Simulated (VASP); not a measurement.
## WS2 (n.pb): single point with PBEsol

Slab: WS2 (n.pb), a slab with vacuum.

```
CELL_PARAMETERS angstrom
3.14567 0.00000 0.00000
-1.57283 2.72423 0.00000
0.00000 0.00000 25.32861
ATOMIC_POSITIONS crystal
S 0.66667 0.33333 0.57410
S 0.66667 0.33333 0.69932
W 0.00000 0.00000 0.63764
```

```json
{"Program": "VASP 6.6.1", "Task": "single point", "Functional": "PBEsol", "Potentials or basis": "VASP PAW PBE potentials, release 64 (S, W_sv)", "Cutoff": "400 eV", "k mesh": "12 × 12 × 1", "Occupations": "gaussian, width 0.04 eV", "Spin": "no spin polarisation", "Dipole correction": "yes", "Further INCAR settings": "ALGO = Normal; EDIFF = 1e-06; NBANDS = 20; NELMDL = -8"}
```

```
Largest force          : 0.756 eV/Å
Band gap on the k mesh : 1.94 eV, indirect (least direct gap 1.99 eV)
```

Forces on the atoms (eV/Å):
```
S    0.000  0.000  0.724
S    0.000  0.000  0.032
W    0.000  0.000 -0.756
```

Levels at points of the mesh, in eV from the valence-band top:
```csv
k point,band 9,band 10,band 11,band 12,band 13,band 14,band 15,band 16,band 17,band 18
"(0.00, 0.00, 0.00)",-2.76,-2.26,-1.49,-1.49,-0.21,2.93,2.93,3.14,3.14,5.08
"(0.50, 0.00, 0.00)",-4.49,-3.36,-2.25,-1.14,-0.98,3.02,3.38,4.03,4.76,5.17
```

It took 3.5 min on 1 thread of AMD EPYC 7R13, on a shared host, peak memory 0.28 GiB.

Caveat: the PAW data sets were made with another functional, which shifts forces and pressure a little; spin-orbit coupling is left out, which moves the levels of the heavy elements.
